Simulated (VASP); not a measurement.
# NiO (rock salt type) (Fm-3m) in VASP: notebook

The runs below take NiO (rock salt type) through single point, with PBE.

All numbers are computed with VASP 6.6.1; they aren't measurements. Logs are shortened: lines on timing, memory, paths and dates and some standing lists are left out, and cuts for length are marked.

## 1. The cell of the first run

Symmetry: Fm-3m, No. 225, cubic system. The conventional cell has a = 4.103 Å, b = 4.103 Å, c = 4.103 Å, α = 90.00°, β = 90.00°, γ = 90.00°. Within 2.7 Å of Ni (site symmetry m-3m) lie 6 O at 2.05 Å. Within 2.7 Å of O (site symmetry m-3m) lie 6 Ni at 2.05 Å.

## 2. Single point, PBE

Contents of INCAR:

```
PREC     = Accurate       # precision mode
ENCUT    = 520            # plane-wave cutoff, eV
EDIFF    = 1E-6           # SCF threshold, eV
ISMEAR   = -1             # smearing method
SIGMA    = 0.06122561905347299 # smearing width, eV
LREAL    = False          # projectors in reciprocal space
LASPH    = True           # aspherical terms in the spheres
NELM     = 80             # most SCF steps
ALGO     = Normal         # electronic algorithm
ISIF     = 2              # what is computed and relaxed
LWAVE    = False          # write WAVECAR
LCHARG   = False          # write CHGCAR
GGA      = PE             # functional
NBANDS   = 15             # bands
```

Contents of KPOINTS:

```
regular mesh
0
Gamma
  45 45 45
```

Contents of POSCAR:

```
NiO
1.0
    0.0000000000      2.0517209825      2.0517209825
    2.0517209825      0.0000000000      2.0517209825
    2.0517209825      2.0517209825      0.0000000000
Ni O
1 1
Direct
    0.0000000000      0.0000000000      0.0000000000
    0.5000000000      0.5000000000      0.5000000000
```

Potentials or basis: VASP PAW PBE potentials, release 64 (Ni, O).

Run with:

```sh
$ cat potpaw_PBE.64/Ni/POTCAR potpaw_PBE.64/O/POTCAR > POTCAR
$ mpirun -np 1 vasp_std > vasp.out
```

OUTCAR:

```text
PREC = Accurate
   ENCUT = 520
   EDIFF = 1E-6
   ISMEAR = -1
   LREAL = False
   LASPH = True
   NELM = 80
   ISIF = 2
   GGA = PE

 ion  position               nearest neighbor table
   1  0.000  0.000  0.000-   2 2.05   2 2.05   2 2.05   2 2.05   2 2.05   2 2.05
   2  0.500  0.500  0.500-   1 2.05   1 2.05   1 2.05   1 2.05   1 2.05   1 2.05

  LATTYP: Found a face centered cubic cell.
 ALAT       =     4.1034419650

  Lattice vectors:

 A1 = (   0.0000000000,   2.0517209825,   2.0517209825)
 A2 = (   2.0517209825,   0.0000000000,   2.0517209825)
 A3 = (   2.0517209825,   2.0517209825,   0.0000000000)

Analysis of symmetry for initial positions (statically):
=====================================================================
 Subroutine PRICEL returns:
 Original cell was already a primitive cell.

 Routine SETGRP: Setting up the symmetry group for a
 face centered cubic supercell.

 Subroutine GETGRP returns: Found 48 space group operations
 (whereof 48 operations were pure point group operations)
 out of a pool of 48 trial point group operations.

The static configuration has the point symmetry O_h .

Analysis of symmetry for dynamics (positions and initial velocities):
=====================================================================
 Subroutine PRICEL returns:
 Original cell was already a primitive cell.

 Routine SETGRP: Setting up the symmetry group for a
 face centered cubic supercell.

 Subroutine GETGRP returns: Found 48 space group operations
 (whereof 48 operations were pure point group operations)
 out of a pool of 48 trial point group operations.

The dynamic configuration has the point symmetry O_h .

 Subroutine INISYM returns: Found 48 space group operations
 (whereof 48 operations are pure point group operations),
 and found     1 'primitive' translations

----------------------------------------------------------------------------------------

                                     Primitive cell

  volume of cell :      17.2737

  direct lattice vectors                    reciprocal lattice vectors
     0.000000000  2.051720983  2.051720983    -0.243697854  0.243697854  0.243697854
     2.051720983  0.000000000  2.051720983     0.243697854 -0.243697854  0.243697854
     2.051720983  2.051720983  0.000000000     0.243697854  0.243697854 -0.243697854

  length of vectors
     2.901571640  2.901571640  2.901571640     0.422097064  0.422097064  0.422097064

  position of ions in fractional coordinates (direct lattice)
     0.000000000  0.000000000  0.000000000
     0.500000000  0.500000000  0.500000000

  ion indices of the primitive-cell ions
   primitive index   ion index
                 1           1
                 2           2

----------------------------------------------------------------------------------------

 KPOINTS: regular mesh

Automatic generation of k-mesh.
 Grid dimensions read from file:
 generate k-points for:   45   45   45

 Generating k-lattice:

  Cartesian coordinates                     Fractional coordinates (reciprocal lattice)
    -0.005415508  0.005415508  0.005415508     0.022222222  0.000000000  0.000000000
     0.005415508 -0.005415508  0.005415508     0.000000000  0.022222222  0.000000000
     0.005415508  0.005415508 -0.005415508     0.000000000  0.000000000  0.022222222

  Length of vectors
     0.009379935  0.009379935  0.009379935

  Shift w.r.t. Gamma in fractional coordinates (k-lattice)
     0.000000000  0.000000000  0.000000000

 Subroutine IBZKPT returns following result:
 ===========================================

 Found   2300 irreducible k-points:

 Following reciprocal coordinates:
            Coordinates               Weight
  0.000000  0.000000  0.000000      1.000000
  0.022222  0.000000  0.000000      8.000000
  0.044444  0.000000  0.000000      8.000000
  0.066667  0.000000  0.000000      8.000000
  0.088889  0.000000  0.000000      8.000000
  0.111111  0.000000  0.000000      8.000000
[... 16 lines left out ...]
  0.488889  0.000000  0.000000      8.000000
  0.022222  0.022222  0.000000      6.000000
 [... further k-points ...]
   k-points           NKPTS =   2300   k-points in BZ     NKDIM =   2300   number of bands    NBANDS=     15
   number of dos      NEDOS =    301   number of ions     NIONS =      2
   total plane-waves  NPLWV =  13824
   dimension x,y,z NGX =    24 NGY =   24 NGZ =   24
   dimension x,y,z NGXF=    48 NGYF=   48 NGZF=   48
   ions per type =               1   1
   NGX,Y,Z   is equivalent  to a cutoff of  13.75, 13.75, 13.75 a.u.
   NGXF,Y,Z  is equivalent  to a cutoff of  27.50, 27.50, 27.50 a.u.
 SYSTEM =  unknown system
   PREC   = accura    normal or accurate (medium, high low for compatibility)
   ISTART =      0    job   : 0-new  1-cont  2-samecut
   ICHARG =      2    charge: 1-file 2-atom 10-const
   ISPIN  =      1    spin polarized calculation?
   LNONCOLLINEAR =      F non collinear calculations
   LSORBIT =      F    spin-orbit coupling
   LASPH  =      T    aspherical Exc in radial PAW
   ENCUT  =  520.0 eV  38.22 Ry    6.18 a.u.   5.40  5.40  5.40*2*pi/ulx,y,z
   NELM   =     80;   NELMIN=  2; NELMDL= -5     # of ELM steps
   EDIFF  = 0.1E-05   stopping-criterion for ELM
   LREAL  =      F    real-space projection
   EDIFFG = 0.1E-04   stopping-criterion for IOM
   NSW    =      0    number of steps for IOM
   IBRION =     -1    ionic relax: 0-MD 1-quasi-New 2-CG
   NFREE  =      0    steps in history (QN), initial steepest desc. (CG)
   ISIF   =      2    stress and relaxation
   ISYM   =      2    0-nonsym 1-usesym 2-fastsym
   POTIM  = 0.5000    time-step for ionic-motion
   TEBEG  =    0.0;   TEEND  =   0.0 temperature during run
   PSTRESS=    0.0 pullay stress
   NELECT =      16.0000    total number of electrons
   NUPDOWN=      -1.0000    fix difference up-down
   EMIN   =  10.00;   EMAX   =-10.00  energy-range for DOS
   EFERMI =   0.00;   METHOD = LEGACY
   ISMEAR =    -1;   SIGMA  =   0.06  broadening in eV -4-tet -1-fermi 0-gaus
   EFERMI_NEDOS =   21; number of points for ismear=-14 and -15
   IALGO  =     38    algorithm
   IMIX   =      4    mixing-type and parameters
     AMIX     =   0.40;   BMIX     =  1.00
     AMIX_MAG =   1.60;   BMIX_MAG =  1.00
  volume/ion in A,a.u.               =       8.64        58.28
  Fermi-wavevector in a.u.,A,eV,Ry     =   1.595830  3.015681 34.649579  2.546672
  Thomas-Fermi vector in A             =   2.693687
   LORBIT       =      0    0 simple, 1 ext, 2 COOP (PROOUT), +10 PAW based schemes
   GGA     = PE    functional components
   LHFCALC =     F    Hartree Fock is set to
   AEXX    =    0.0000 exact exchange contribution
   IVDW    =     0    specifies the selected vdW correction
   LEPSILON=     F    determine dielectric tensor
   LRPA    =     F    only Hartree local field effects (RPA)
 non-spin polarized calculation
  energy-cutoff  :      520.00
  volume of cell :       17.27
 maximum number of plane-waves:       487
 NGX is ok and might be reduce to    24
   NGX = 11   NGY = 11   NGZ = 11

 number of electron      15.9999990 magnetization

 Free energy of the ion-electron system (eV)
  ---------------------------------------------------
  ext. energy  EPLUGINS =         0.00000000
  ---------------------------------------------------
  free energy    TOTEN  =       -11.36834154 eV

  energy without entropy =      -11.34588805  energy(sigma->0) =      -11.35711479

 E-fermi :   8.6993     XC(G=0): -12.9999

 val. band max:        8.6991072980   @ k =  -0.3111   0.4667   0.1778
 cond. band min:       8.6996236333   @ k =   0.4667   0.2000   0.0889
 fundamental gap:      0.0005163353
 Fermi energy:         8.6993371456

 k-point     1 :       0.0000    0.0000    0.0000
  band No.  band energies     occupation
      1     -12.2862      2.00000
      2       5.3465      2.00000
      3       5.3465      2.00000
      4       5.3465      2.00000
      5       6.6462      2.00000
      6       6.6463      2.00000
      7       6.6463      2.00000
      8       7.0108      2.00000
      9       7.0108      2.00000
     10      10.6080      0.00000
     11      26.6778      0.00000
     12      28.1803      0.00000
     13      28.1803      0.00000
     14      28.1803      0.00000
     15      32.1968      0.00000

 k-point     2 :       0.0222    0.0000    0.0000
  band No.  band energies     occupation
      1     -12.2801      2.00000
      2       5.2923      2.00000
      3       5.3133      2.00000
      4       5.3133      2.00000
      5       6.6543      2.00000
      6       6.6544      2.00000
      7       6.6652      2.00000
      8       7.0424      2.00000
      9       7.0424      2.00000
     10      10.6451      0.00000
     11      26.5089      0.00000
     12      28.1672      0.00000
     13      28.1672      0.00000
     14      28.2987      0.00000
     15      32.1173      0.00000

 k-point     3 :       0.0444    0.0000    0.0000
  band No.  band energies     occupation
      1     -12.2619      2.00000
      2       5.1414      2.00000
      3       5.2219      2.00000
      4       5.2219      2.00000
      5       6.6748      2.00000
      6       6.6748      2.00000
      7       6.7137      2.00000
      8       7.1329      2.00000
      9       7.1329      2.00000
     10      10.7530      0.00000
     11      26.1111      0.00000
     12      28.1251      0.00000
     13      28.1251      0.00000
     14      28.5463      0.00000
     15      31.9148      0.00000

 k-point     4 :       0.0667    0.0000    0.0000
  band No.  band energies     occupation
      1     -12.2316      2.00000
      2       4.9177      2.00000
      3       5.0897      2.00000
      4       5.0897      2.00000
      5       6.7020      2.00000
      6       6.7021      2.00000
      7       6.7762      2.00000
      8       7.2699      2.00000
      9       7.2699      2.00000
     10      10.9237      0.00000
     11      25.6137      0.00000
     12      28.0462      0.00000
     13      28.0462      0.00000
     14      28.8008      0.00000
     15      31.6617      0.00000
[... 307 lines left out ...]
 k-point    22 :       0.4667    0.0000    0.0000
  band No.  band energies     occupation
      1     -10.7979      2.00000
      2       0.0442      2.00000
      3       2.8899      2.00000
      4       2.8899      2.00000
      5       7.5479      2.00000
      6       7.5479      2.00000
      7       7.9423      1.99999
      8      10.0390      0.00000
      9      10.0390      0.00000
     10      14.4379      0.00000
     11      19.2694      0.00000
     12      23.2596      0.00000
     13      23.2596      0.00000
     14      30.8797      0.00000
     15      35.2032      0.00000

 k-point    23 :       0.4889    0.0000    0.0000
  band No.  band energies     occupation
      1     -10.7798      2.00000
      2       0.0040      2.00000
      3       2.8758      2.00000
      4       2.8758      2.00000
      5       7.5571      2.00000
      6       7.5571      2.00000
      7       7.9584      1.99999
      8      10.0605      0.00000
      9      10.0605      0.00000
     10      14.4382      0.00000
     11      19.2546      0.00000
     12      23.2159      0.00000
     13      23.2159      0.00000
     14      30.9157      0.00000
     15      35.3947      0.00000

 k-point    24 :       0.0222    0.0222    0.0000
  band No.  band energies     occupation
      1     -12.2780      2.00000
      2       5.2390      2.00000
      3       5.3218      2.00000
      4       5.3218      2.00000
      5       6.6408      2.00000
      6       6.6730      2.00000
      7       6.6730      2.00000
      8       7.0129      2.00000
      9       7.0878      2.00000
     10      10.6576      0.00000
     11      26.4673      0.00000
     12      28.1113      0.00000
     13      28.1113      0.00000
     14      28.4309      0.00000
     15      31.8772      0.00000

 [... further k-points ...]

------------------------ aborting loop because EDIFF is reached ----------------------------------------

  FORCE on cell =-STRESS in cart. coord.  units (eV):
  Direction    XX          YY          ZZ          XY          YZ          ZX
  --------------------------------------------------------------------------------------
  -------------------------------------------------------------------------------------
  Total        1.0244485      1.0244485      1.0244485      0.0000000      0.0000000      0.0000000
  in kB       95.0201745     95.0201745     95.0201745      0.0000000      0.0000000      0.0000000
  external PRESSURE =      95.0201745 kB  Pullay stress =       0.0000000 kB

 VOLUME and BASIS-vectors are now :
 -----------------------------------------------------------------------------
  energy-cutoff  :      520.00
  volume of cell :       17.27
      direct lattice vectors                 reciprocal lattice vectors
     0.000000000  2.051720983  2.051720983    -0.243697854  0.243697854  0.243697854
     2.051720983  0.000000000  2.051720983     0.243697854 -0.243697854  0.243697854
     2.051720983  2.051720983  0.000000000     0.243697854  0.243697854 -0.243697854

 POSITION                                       TOTAL-FORCE (eV/Angst)
 -----------------------------------------------------------------------------------
      0.00000      0.00000      0.00000        -0.000000      0.000000     -0.000000
      2.05172      2.05172      2.05172         0.000000     -0.000000      0.000000
 -----------------------------------------------------------------------------------
    total drift:                                0.000000     -0.000000     -0.000000

  FREE ENERGIE OF THE ION-ELECTRON SYSTEM (eV)
  ---------------------------------------------------
  free  energy   TOTEN  =       -11.3683415375 eV

  energy  without entropy=      -11.3458880476  energy(sigma->0) =      -11.35711479
```

It took 5.6 min on 1 thread of AMD EPYC 9R45 (Zen 5), shared host; peak memory 0.64 GiB.

What came out:

```yaml
Free_energy: -11.3683 eV
Pressure: 9.5 GPa
Band_gap_on_the_k_mesh: zero (bands 8 and 9 overlap by 3.05 eV)
```

Caveat: the cell stands under pressure; the run has no spin polarisation; semilocal functionals often make such compounds metallic where correlation or magnetic order opens a gap, which also shifts bond lengths.

## 3. Single point, PBE

This run uses another cell than the first one, of 8.82 Å³/atom.

Contents of INCAR:

```
PREC = Accurate ; ENCUT = 520
EDIFF = 1E-6 ; ISMEAR = -1
SIGMA = 0.06122561905347299 ; LREAL = False
LASPH = True ; NELM = 100
ALGO = Normal ; ISIF = 2
LWAVE = False ; LCHARG = False
GGA = PE ; NBANDS = 15
```

Contents of KPOINTS:

```
Automatic mesh
0
Gamma
  45 45 45
```

Contents of POSCAR:

```
NiO
1.0
    0.0000000000      2.0658712295      2.0658712295
    2.0658712295      0.0000000000      2.0658712295
    2.0658712295      2.0658712295      0.0000000000
Ni O
1 1
Direct
    0.0000000000      0.0000000000      0.0000000000
    0.5000000000      0.5000000000      0.5000000000
```

Potentials or basis: VASP PAW PBE potentials, release 64 (Ni, O).

Run with:

```sh
$ cat potpaw_PBE.64/Ni/POTCAR potpaw_PBE.64/O/POTCAR > POTCAR
$ mpirun -np 1 vasp_std > vasp.out
```

Run time: 5.6 min. Hardware: 1 thread of AMD EPYC 9R45 (Zen 5), shared host; peak memory 0.69 GiB.

The run converged. Its results:

```
Free energy            : -11.3845 eV
Pressure               : 4.6 GPa
Band gap on the k mesh : zero (bands 8 and 9 overlap by 2.96 eV)
```

Levels at points of the mesh, in eV from the Fermi level:
| k point | band 6 | band 7 | band 8 | band 9 | band 10 | band 11 |
| --- | --- | --- | --- | --- | --- | --- |
| (0.00, 0.00, 0.00) | -1.98 | -1.98 | -1.63 | -1.63 | 1.80 | 17.93 |

Caveat: the cell stands under pressure; the run has no spin polarisation; semilocal functionals often make such compounds metallic where correlation or magnetic order opens a gap, which also shifts bond lengths.

(Continued in part 2 of 2.)
